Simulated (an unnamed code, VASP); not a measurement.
TiAl: VASP beside the unnamed code

```
Ti Al
1.0
     2.76488    0.00000    0.00000
     0.00000    2.76488    0.00000
     0.00000    0.00000    4.00296
Ti Al
1 1
Direct
  0.50000 0.50000 0.50000
  0.00000 0.00000 0.00000
```

Alike in both runs: functional LDA; k mesh 14 × 14 × 10; occupations gaussian, width 0.1 eV; no spin polarisation.

The unnamed code relaxed the structure, and its values are those at the end. VASP's run is a single point on that final structure, the one shown.

|  | VASP | unnamed code |
| --- | --- | --- |
| version | VASP 6.6.1 | unnamed code |
| potentials or method | VASP PAW LDA potentials, release 64 (Ti_sv, Al), cutoff 520 eV | scalar-relativistic, plane waves, PAW |
| valence electrons in the cell | 15 | 15 |

|  | VASP | unnamed code | unnamed code less VASP |
| --- | --- | --- | --- |
| gap on the k mesh at the Fermi level (eV) | none | none | - |
| pressure (GPa) | 0.2 | 0.0 | -0.19 |

LDA's correlation is that of Perdew and Zunger in VASP and of Perdew and Wang (1992) in the unnamed code. A gap of «none» marks a metal or a gap that the smearing closes.

Run times:

|  | VASP | unnamed code |
| --- | --- | --- |
| wall time | not given | 17 s |
| run on | 1 core | 2 threads |
| processor | Intel Xeon Platinum 8488C (Sapphire Rapids) | Intel Xeon Platinum 8488C (Sapphire Rapids) |
| launch command | `mpirun -np 1 vasp_std > vasp.out` | `dft run input.yaml --threads 2 --pin off --max-ram 5120MiB --backend cpu --events-out ev --progress --plain --runs-dir out` |

Each run was timed once on a host shared with other jobs, which can slow it. The unnamed code's time covers its whole relaxation, of 5 steps. The unnamed code was a development build. These times show the scale of the cost.
